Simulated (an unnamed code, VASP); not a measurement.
TiB: VASP beside the unnamed code

```
CELL_PARAMETERS angstrom
6.05863 0.00000 0.00000
0.00000 3.03300 0.00000
0.00000 0.00000 4.52676
ATOMIC_POSITIONS crystal
Ti 0.17739 0.25000 0.12201
Ti 0.82261 0.75000 0.87799
Ti 0.32261 0.75000 0.62201
Ti 0.67739 0.25000 0.37799
B 0.03019 0.25000 0.60008
B 0.96981 0.75000 0.39992
B 0.46981 0.75000 0.10008
B 0.53019 0.25000 0.89992
```

Alike in both runs: functional PBEsol; k mesh 6 × 12 × 8; occupations gaussian, width 0.1 eV; no spin polarisation.

The unnamed code relaxed the structure, and its values are those at the end. VASP's run is a single point on that final structure, the one shown.

```csv
,VASP,unnamed code
version,VASP 6.6.1,unnamed code
potentials or method,"VASP PAW PBE potentials, release 64 (Ti_sv, B)","scalar-relativistic, plane waves, PAW"
plane-wave cutoff (eV),520,420
valence electrons in the cell,60,60
```

The unnamed code gave:

| Quantity | Value |
| --- | --- |
| gap on the k mesh at the Fermi level (eV) | none |
| pressure (GPa) | 0.0 |
| rms of the force components (eV/Å) | 0.000 |

**Question.** Estimate VASP's values.

**Answer.** gap on the k mesh at the Fermi level (eV): none; pressure (GPa): 0.1; rms of the force components (eV/Å): 0.005.

VASP's potentials were made for PBE, not for PBEsol. A gap of «none» marks a metal or a gap that the smearing closes. With one functional, cell and mesh, what is left measures potentials, basis and numerics.

Time and hardware:

|  | VASP | unnamed code |
| --- | --- | --- |
| wall time | not given | 103 s |
| run on | 1 core | 2 threads |
| processor | virtual AMD Turin | Arm Neoverse V1 |
| launch command | `mpirun -np 1 vasp_std > vasp.out` | `dft run input.yaml --threads 2 --pin off --max-ram 5120MiB --backend cpu --events-out ev --progress --plain --runs-dir out` |

Each run was timed once on a shared host, so it is rough. The unnamed code's time covers its whole relaxation, of 7 steps. The unnamed code was a development build.
